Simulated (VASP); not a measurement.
# MgO2 (I4/mcm) in VASP: notebook

MgO2 is run at these levels: PBE; tasks: single point, relaxation of cell and atoms.

Everything below comes from runs of VASP 6.6.1. Logs are shortened: lines on timing, memory, paths and dates and some standing lists are left out, and cuts for length are marked.

## (1) The cell of the first run

Symmetry: I4/mcm, No. 140, tetragonal system. The conventional cell has a = 3.940 Å, b = 3.940 Å, c = 4.625 Å, α = 90.00°, β = 90.00°, γ = 90.00°. Within 2.6 Å of Mg (site symmetry 422) lie 8 O at 1.94 Å and 2 Mg at 2.31 Å. O (site symmetry m2m) has 1 O at 1.39 Å and 4 Mg at 1.94 Å within 2.0 Å.

## (2) Single point, PBE

INCAR

```
SYSTEM = MgO2
PREC = Accurate
ENCUT = 600
EDIFF = 1E-6
ISMEAR = 0
SIGMA = 0.1
LREAL = .False.
LASPH = .True.
NELM = 120
ALGO = Normal
ISIF = 2
LWAVE = .False.
LCHARG = .False.
GGA = PE
NBANDS = 23
GGA_COMPAT = .False.
```

KPOINTS

```
regular mesh
0
Gamma
  6 6 6
  0 0 0
```

POSCAR

```
MgO2
1.0
   -1.9702190627      1.9702190627      2.3122546093
    1.9702190627     -1.9702190627      2.3122546093
    1.9702190627      1.9702190627     -2.3122546093
Mg O
2 4
Direct
    0.2500000000      0.2500000000      0.0000000000
    0.7500000000      0.7500000000      0.0000000000
    0.1243860066      0.6243860066      0.7487720131
    0.6243860066      0.8756139934      0.5000000000
    0.8756139934      0.3756139934      0.2512279869
    0.3756139934      0.1243860066      0.5000000000
```

Potentials or basis: VASP PAW PBE potentials, release 64 (Mg, O).

On the command line:

```console
$ cat potpaw_PBE.64/Mg/POTCAR potpaw_PBE.64/O/POTCAR > POTCAR
$ mpirun -np 1 vasp_std > vasp.out
```

OUTCAR:

```text
SYSTEM = MgO2
   PREC = Accurate
   ENCUT = 600
   EDIFF = 1E-6
   ISMEAR = 0
   LREAL = .False.
   LASPH = .True.
   NELM = 120
   ISIF = 2
   GGA = PE

 ion  position               nearest neighbor table
   1  0.250  0.250  0.000-   5 1.94   3 1.94   6 1.94   6 1.94   4 1.94   4 1.94   3 1.94   5 1.94
                             2 2.31   2 2.31   3 2.76   5 2.76   3 2.76   5 2.76   6 2.76   4 2.76
   2  0.750  0.750  0.000-   5 1.94   3 1.94   4 1.94   4 1.94   6 1.94   6 1.94   5 1.94   3 1.94
                             1 2.31   1 2.31   5 2.76   3 2.76   5 2.76   3 2.76   4 2.76   6 2.76
   3  0.124  0.624  0.749-   5 1.39   1 1.94   2 1.94   2 1.94   1 1.94   1 2.76   2 2.76   2 2.76
                             1 2.76
   4  0.624  0.876  0.500-   6 1.39   2 1.94   1 1.94   2 1.94   1 1.94   1 2.76   2 2.76   1 2.76
                             2 2.76
   5  0.876  0.376  0.251-   3 1.39   2 1.94   1 1.94   2 1.94   1 1.94   2 2.76   1 2.76   1 2.76
                             2 2.76
   6  0.376  0.124  0.500-   4 1.39   1 1.94   2 1.94   1 1.94   2 1.94   2 2.76   2 2.76   1 2.76
                             1 2.76

  LATTYP: Found a body centered tetragonal cell.
 ALAT       =     3.9404381254
 C/A-ratio  =     1.1736028004

  Lattice vectors:

 A1 = (  -1.9702190627,   1.9702190627,   2.3122546093)
 A2 = (   1.9702190627,  -1.9702190627,   2.3122546093)
 A3 = (   1.9702190627,   1.9702190627,  -2.3122546093)

Analysis of symmetry for initial positions (statically):
=====================================================================
 Subroutine PRICEL returns:
 Original cell was already a primitive cell.

 Routine SETGRP: Setting up the symmetry group for a
 body centered tetragonal supercell.

 Subroutine GETGRP returns: Found 16 space group operations
 (whereof  8 operations were pure point group operations)
 out of a pool of 16 trial point group operations.

The static configuration has the point symmetry C_4h.
 The point group associated with its full space group is D_4h.

Analysis of symmetry for dynamics (positions and initial velocities):
=====================================================================
 Subroutine PRICEL returns:
 Original cell was already a primitive cell.

 Routine SETGRP: Setting up the symmetry group for a
 body centered tetragonal supercell.

 Subroutine GETGRP returns: Found 16 space group operations
 (whereof  8 operations were pure point group operations)
 out of a pool of 16 trial point group operations.

The dynamic configuration has the point symmetry C_4h.
 The point group associated with its full space group is D_4h.

 Subroutine INISYM returns: Found 16 space group operations
 (whereof  8 operations are pure point group operations),
 and found     1 'primitive' translations

----------------------------------------------------------------------------------------

                                     Primitive cell

  volume of cell :      35.9025

  direct lattice vectors                    reciprocal lattice vectors
    -1.970219063  1.970219063  2.312254609     0.000000000  0.253778887  0.216239162
     1.970219063 -1.970219063  2.312254609     0.253778887  0.000000000  0.216239162
     1.970219063  1.970219063 -2.312254609     0.253778887  0.253778887  0.000000000

  length of vectors
     3.620779983  3.620779983  3.620779983     0.333411305  0.333411305  0.358897543

  position of ions in fractional coordinates (direct lattice)
     0.250000000  0.250000000  0.000000000
     0.750000000  0.750000000  0.000000000
     0.124386007  0.624386007  0.748772013
     0.624386007  0.875613993  0.500000000
     0.875613993  0.375613993  0.251227987
     0.375613993  0.124386007  0.500000000

  ion indices of the primitive-cell ions
   primitive index   ion index
                 1           1
                 2           2
                 3           3
                 4           4
                 5           5
                 6           6

----------------------------------------------------------------------------------------

 KPOINTS: regular mesh

Automatic generation of k-mesh.
 Grid dimensions read from file:
 generate k-points for:    6    6    6

 Generating k-lattice:

  Cartesian coordinates                     Fractional coordinates (reciprocal lattice)
     0.000000000  0.042296481  0.036039860     0.166666667  0.000000000  0.000000000
     0.042296481  0.000000000  0.036039860     0.000000000  0.166666667  0.000000000
     0.042296481  0.042296481  0.000000000     0.000000000  0.000000000  0.166666667

  Length of vectors
     0.055568551  0.055568551  0.059816257

  Shift w.r.t. Gamma in fractional coordinates (k-lattice)
     0.000000000  0.000000000  0.000000000

 Subroutine IBZKPT returns following result:
 ===========================================

 Found     30 irreducible k-points:

 Following reciprocal coordinates:
            Coordinates               Weight
  0.000000  0.000000  0.000000      1.000000
  0.166667  0.000000 -0.000000      8.000000
  0.333333  0.000000 -0.000000      8.000000
  0.500000  0.000000 -0.000000      4.000000
  0.166667  0.166667 -0.000000      8.000000
  0.333333  0.166667 -0.000000     16.000000
[... 16 lines left out ...]
 -0.333333 -0.333333  0.166667      8.000000
 -0.166667 -0.333333  0.166667      8.000000
 [... further k-points ...]
   k-points           NKPTS =     30   k-points in BZ     NKDIM =     30   number of bands    NBANDS=     23
   number of dos      NEDOS =    301   number of ions     NIONS =      6
   total plane-waves  NPLWV =  27000
   dimension x,y,z NGX =    30 NGY =   30 NGZ =   30
   dimension x,y,z NGXF=    60 NGYF=   60 NGZF=   60
   ions per type =               2   4
   NGX,Y,Z   is equivalent  to a cutoff of  13.77, 13.77, 13.77 a.u.
   NGXF,Y,Z  is equivalent  to a cutoff of  27.55, 27.55, 27.55 a.u.
 SYSTEM =  MgO2
   PREC   = accura    normal or accurate (medium, high low for compatibility)
   ISTART =      0    job   : 0-new  1-cont  2-samecut
   ICHARG =      2    charge: 1-file 2-atom 10-const
   ISPIN  =      1    spin polarized calculation?
   LNONCOLLINEAR =      F non collinear calculations
   LSORBIT =      F    spin-orbit coupling
   LASPH  =      T    aspherical Exc in radial PAW
   ENCUT  =  600.0 eV  44.10 Ry    6.64 a.u.   7.23  7.23  7.23*2*pi/ulx,y,z
   NELM   =    120;   NELMIN=  2; NELMDL= -5     # of ELM steps
   EDIFF  = 0.1E-05   stopping-criterion for ELM
   LREAL  =      F    real-space projection
   EDIFFG = 0.1E-04   stopping-criterion for IOM
   NSW    =      0    number of steps for IOM
   IBRION =     -1    ionic relax: 0-MD 1-quasi-New 2-CG
   NFREE  =      0    steps in history (QN), initial steepest desc. (CG)
   ISIF   =      2    stress and relaxation
   ISYM   =      2    0-nonsym 1-usesym 2-fastsym
   POTIM  = 0.5000    time-step for ionic-motion
   TEBEG  =    0.0;   TEEND  =   0.0 temperature during run
   PSTRESS=    0.0 pullay stress
   NELECT =      28.0000    total number of electrons
   NUPDOWN=      -1.0000    fix difference up-down
   EMIN   =  10.00;   EMAX   =-10.00  energy-range for DOS
   EFERMI =   0.00;   METHOD = LEGACY
   ISMEAR =     0;   SIGMA  =   0.10  broadening in eV -4-tet -1-fermi 0-gaus
   EFERMI_NEDOS =   21; number of points for ismear=-14 and -15
   IALGO  =     38    algorithm
   IMIX   =      4    mixing-type and parameters
     AMIX     =   0.40;   BMIX     =  1.00
     AMIX_MAG =   1.60;   BMIX_MAG =  1.00
  volume/ion in A,a.u.               =       5.98        40.38
  Fermi-wavevector in a.u.,A,eV,Ry     =   1.506905  2.847638 30.895613  2.270763
  Thomas-Fermi vector in A             =   2.617561
   LORBIT       =      0    0 simple, 1 ext, 2 COOP (PROOUT), +10 PAW based schemes
   GGA     = PE    functional components
   LHFCALC =     F    Hartree Fock is set to
   AEXX    =    0.0000 exact exchange contribution
   IVDW    =     0    specifies the selected vdW correction
   LEPSILON=     F    determine dielectric tensor
   LRPA    =     F    only Hartree local field effects (RPA)
 non-spin polarized calculation
 Gauss-broadening in eV      SIGMA  =   0.10
  energy-cutoff  :      600.00
  volume of cell :       35.90
 maximum number of plane-waves:      1212
 NGX is ok and might be reduce to    30
   NGX = 15   NGY = 15   NGZ = 15

 number of electron      27.9999991 magnetization

 Free energy of the ion-electron system (eV)
  ---------------------------------------------------
  ext. energy  EPLUGINS =         0.00000000
  ---------------------------------------------------
  free energy    TOTEN  =       -26.73503313 eV

  energy without entropy =      -26.73503313  energy(sigma->0) =      -26.73503313

 E-fermi :   9.8874     XC(G=0): -13.3852

 val. band max:        9.3857672507   @ k =   0.5000   0.5000   0.5000
 cond. band min:      13.4305539651   @ k =  -0.3333   0.1667   0.0000
 fundamental gap:      4.0447867144
 Fermi energy:         9.8873579964

 k-point     1 :       0.0000    0.0000    0.0000
  band No.  band energies     occupation
      1     -16.9889      2.00000
      2     -13.5029      2.00000
      3      -7.3910      2.00000
      4      -7.3910      2.00000
      5       0.0846      2.00000
      6       0.1988      2.00000
[... 15 lines left out ...]
     22      24.9474      0.00000
     23      26.6765      0.00000

 k-point     2 :       0.1667    0.0000   -0.0000
  band No.  band energies     occupation
      1     -16.7633      2.00000
      2     -13.7562      2.00000
      3      -7.4406      2.00000
      4      -7.4198      2.00000
      5      -0.5877      2.00000
      6      -0.4292      2.00000
[... 15 lines left out ...]
     22      25.0483      0.00000
     23      26.3429      0.00000
[... 544 lines left out ...]
     22      24.1173      0.00000
     23      25.8319      0.00000

 k-point    24 :      -0.1667   -0.3333    0.1667
  band No.  band energies     occupation
      1     -16.1456      2.00000
      2     -14.2823      2.00000
      3      -7.7529      2.00000
      4      -7.7528      2.00000
      5      -0.4092      2.00000
      6      -0.1812      2.00000
[... 15 lines left out ...]
     22      24.7399      0.00000
     23      25.7987      0.00000

 [... further k-points ...]

------------------------ aborting loop because EDIFF is reached ----------------------------------------

  FORCE on cell =-STRESS in cart. coord.  units (eV):
  Direction    XX          YY          ZZ          XY          YZ          ZX
  --------------------------------------------------------------------------------------
  -------------------------------------------------------------------------------------
  Total       29.3281655     29.3281655     29.0797802      0.0000000      0.0000000      0.0000000
  in kB     1308.7925125   1308.7925125   1297.7081250      0.0000000      0.0000000      0.0000000
  external PRESSURE =    1305.0977167 kB  Pullay stress =       0.0000000 kB

 VOLUME and BASIS-vectors are now :
 -----------------------------------------------------------------------------
  energy-cutoff  :      600.00
  volume of cell :       35.90
      direct lattice vectors                 reciprocal lattice vectors
    -1.970219063  1.970219063  2.312254609     0.000000000  0.253778887  0.216239162
     1.970219063 -1.970219063  2.312254609     0.253778887  0.000000000  0.216239162
     1.970219063  1.970219063 -2.312254609     0.253778887  0.253778887  0.000000000

 POSITION                                       TOTAL-FORCE (eV/Angst)
 -----------------------------------------------------------------------------------
      0.00000      0.00000      1.15613         0.000000      0.000000     -0.000000
      0.00000      0.00000      3.46838         0.000000      0.000000     -0.000000
      2.46035      0.49014      0.00000         0.174527      0.174527      0.000000
      1.48008      0.49014      2.31225        -0.174527      0.174527     -0.000000
     -0.49014      1.48008      2.31225        -0.174527     -0.174527     -0.000000
      0.49014      1.48008      0.00000         0.174527     -0.174527      0.000000
 -----------------------------------------------------------------------------------
    total drift:                                0.000000     -0.000000      0.000000

  FREE ENERGIE OF THE ION-ELECTRON SYSTEM (eV)
  ---------------------------------------------------
  free  energy   TOTEN  =       -26.7350331259 eV

  energy  without entropy=      -26.7350331259  energy(sigma->0) =      -26.73503313
```

Wall time 33 s (1 thread of AMD EPYC (Zen 3), shared host); peak memory 0.15 GiB.

Results:

* Free energy: -26.7350 eV
* Pressure: 130.5 GPa
* Largest force: 0.247 eV/Å
* Band gap on the k mesh: 4.04 eV (least direct gap 5.02 eV)

Forces in eV/Å, atoms in the order of the input:
```
Mg   0.000  0.000  0.000
Mg   0.000  0.000  0.000
O    0.175  0.175  0.000
O   -0.175  0.175  0.000
O   -0.175 -0.175  0.000
O    0.175 -0.175  0.000
```

Stress tensor (GPa, compression positive):
```
130.88   0.00   0.00
  0.00 130.88   0.00
  0.00   0.00 129.77
```

Levels at points of the mesh, in eV from the valence-band top:
```csv
k point,band 11,band 12,band 13,band 14,band 15,band 16,band 17,band 18
"(0.00, 0.00, 0.00)",-4.85,-4.10,-4.10,-0.59,5.50,5.50,8.92,11.91
"(0.50, 0.00, 0.00)",-3.00,-3.00,-2.49,-2.49,4.11,4.11,11.58,11.58
"(0.50, 0.50, 0.00)",-4.52,-3.02,-2.74,-1.69,4.75,5.19,11.01,11.25
"(0.50, 0.50, 0.50)",-4.29,-1.73,-1.73,0.00,5.27,5.27,12.54,13.21
```

Caveat: the cell stands under pressure. A k mesh can miss the band edges.

## (3) Single point, PBE

INCAR

```
PREC = Accurate ; ENCUT = 600
EDIFF = 1E-6 ; ISMEAR = 0
SIGMA = 0.02 ; LREAL = F
LASPH = T ; NELM = 120
ALGO = Normal ; ISIF = 2
LWAVE = F ; LCHARG = T
GGA = PE ; LELF = T
LVHAR = T ; NBANDS = 23
GGA_COMPAT = F
```

KPOINTS

```
regular mesh
0
Gamma
  8 8 8
```

POSCAR

```
MgO2
1.0
   -1.9702900243      1.9702900243      2.3122263776
    1.9702900243     -1.9702900243      2.3122263776
    1.9702900243      1.9702900243     -2.3122263776
Mg O
2 4
Direct
    0.2500000000      0.2500000000      0.0000000000
    0.7500000000      0.7500000000      0.0000000000
    0.1243903886      0.6243903886      0.7487807771
    0.6243903886      0.8756096114      0.5000000000
    0.8756096114      0.3756096114      0.2512192229
    0.3756096114      0.1243903886      0.5000000000
```

Potentials or basis: VASP PAW PBE potentials, release 64 (Mg, O).

On the command line:

```console
$ cat potpaw_PBE.64/Mg/POTCAR potpaw_PBE.64/O/POTCAR > POTCAR
$ mpirun -np 1 vasp_std > vasp.out
```

It took 62 s on 1 thread of AMD EPYC (Zen 3), shared host; peak memory 0.17 GiB.

The run converged. Its results:

| Quantity | Value |
| --- | --- |
| Free energy | -26.7366 eV |
| Pressure | 130.5 GPa |
| Largest force | 0.244 eV/Å |
| Band gap on the k mesh | 4.02 eV (least direct gap 5.04 eV) |

Forces on the atoms (eV/Å):
```
Mg   0.000  0.000  0.000
Mg   0.000  0.000  0.000
O    0.172  0.172  0.000
O   -0.172  0.172  0.000
O   -0.172 -0.172  0.000
O    0.172 -0.172  0.000
```

Stress tensor (GPa, compression positive):
```
130.82   0.00   0.00
  0.00 130.82   0.00
  0.00   0.00 129.77
```

Levels at points of the mesh, in eV from the valence-band top:
```csv
k point,band 12,band 13,band 14,band 15,band 16,band 17
"(0.00, 0.00, 0.00)",-4.10,-4.10,-0.59,5.50,5.50,8.92
"(0.50, 0.00, 0.00)",-3.00,-2.49,-2.49,4.11,4.11,11.58
"(0.50, 0.50, 0.00)",-3.02,-2.74,-1.69,4.75,5.18,11.01
"(0.50, 0.50, 0.50)",-1.72,-1.72,0.00,5.27,5.27,12.54
```

Caveat: the cell stands under pressure. A k mesh can miss the band edges.

## (4) Relaxation of cell and atoms, PBE, target pressure 130 GPa, at which the enthalpy is minimised

INCAR

```
  PREC = Accurate
  ENCUT = 600
  EDIFF = 1E-7
  ISMEAR = 0
  SIGMA = 0.02
  LREAL = F
  LASPH = T
  NELM = 120
  ALGO = Normal
  ISIF = 3
  LWAVE = F
  LCHARG = F
  GGA = PE
  IBRION = 2
  NSW = 100
  EDIFFG = -0.002
  PSTRESS = 1300.0
  GGA_COMPAT = F
  NELMIN = 4
```

KPOINTS is that of step 3.

POSCAR

```
MgO2
1.0
   -1.9702190627      1.9702190627      2.3122546093
    1.9702190627     -1.9702190627      2.3122546093
    1.9702190627      1.9702190627     -2.3122546093
Mg O
2 4
Direct
    0.2500000000      0.2500000000      0.0000000000
    0.7500000000      0.7500000000      0.0000000000
    0.1243860066      0.6243860066      0.7487720131
    0.6243860066      0.8756139934      0.5000000000
    0.8756139934      0.3756139934      0.2512279869
    0.3756139934      0.1243860066      0.5000000000
```

On the command line:

```console
$ cat potpaw_PBE.64/Mg/POTCAR potpaw_PBE.64/O/POTCAR > POTCAR
$ mpirun -np 1 vasp_std > vasp.out
```

It took 3.6 min on 1 thread of AMD EPYC (Zen 3), shared host; peak memory 0.17 GiB.

It converged, with:

```
Free energy                                                : -26.7484 eV
Relaxed volume                                             : 5.99 Å³/atom
Relaxed cell                                               : a = 3.621 Å, b = 3.621 Å, c = 3.621 Å, α = 114.07°, β = 114.07°, γ = 100.61°
Space group after relaxing (to 0.1 Å)                      : I4/mcm (No. 140)
Energy change on relaxing (the run minimises the enthalpy) : -2.3 meV/atom
Ionic steps                                                : 10
Pressure after relaxing                                    : 130.0 GPa
Band gap on the k mesh                                     : 3.92 eV (least direct gap 4.95 eV)
```

The path:
```tsv
step	energy change (eV)	largest force (eV/Å)	pressure (GPa)	volume (Å³)
1	0.0000	0.2469	130.51	35.90
2	-0.0678	0.6691	127.83	36.00
3	-0.0213	0.0045	129.79	35.93
4	-0.0209	0.0094	129.81	35.93
5	0.0049	0.0021	130.40	35.89
6	-0.0069	0.0032	130.13	35.91
7	-0.0169	0.0075	129.94	35.92
8	-0.0131	0.0034	130.01	35.92
9	-0.0144	0.0051	130.00	35.92
10	-0.0136	0.0000	130.00	35.92
```

Final structure:
```
Mg O
1.0
    -1.97035    1.97035    2.31290
     1.97035   -1.97035    2.31290
     1.97035    1.97035   -2.31290
Mg O
2 4
Direct
  0.25000 0.25000 0.00000
  0.75000 0.75000 0.00000
  0.12496 0.62496 0.74991
  0.62496 0.87504 0.50000
  0.87504 0.37504 0.25009
  0.37504 0.12496 0.50000
```

Levels at points of the mesh, in eV from the valence-band top:
| k point | band 12 | band 13 | band 14 | band 15 | band 16 | band 17 |
| --- | --- | --- | --- | --- | --- | --- |
| (0.00, 0.00, 0.00) | -4.11 | -4.11 | -0.58 | 5.40 | 5.40 | 8.94 |
| (0.50, 0.00, 0.00) | -2.99 | -2.49 | -2.49 | 4.01 | 4.01 | 11.63 |
| (0.50, 0.50, 0.00) | -3.02 | -2.75 | -1.69 | 4.64 | 5.08 | 11.07 |
| (0.50, 0.50, 0.50) | -1.73 | -1.73 | 0.00 | 5.16 | 5.16 | 12.61 |

Caveat: the cell is relaxed towards a set pressure, so the run minimises the enthalpy, not the energy. A k mesh can miss the band edges.

## (5) Summary

```csv
task,cell,k mesh,smearing,gap on the mesh (eV),pressure (GPa),largest force (eV/Å)
single point,as given,6 × 6 × 6,gaussian 0.1 eV,4.04,130.5,0.25
single point,as given,8 × 8 × 8,gaussian 0.02 eV,4.02,130.5,0.24
relaxation of cell and atoms,relaxed to 130 GPa,8 × 8 × 8,gaussian 0.02 eV,3.92,130.0,-
```

Alike in all rows: level PBE; potentials or basis VASP PAW PBE potentials, release 64 (Mg, O); no spin polarisation; cutoff (eV) 600.

Caveats: the cell stands under pressure (at least some runs); the cell is relaxed towards a set pressure, so the run minimises the enthalpy, not the energy (at least some runs).

Absolute energies hang on the potentials; compare differences alone.
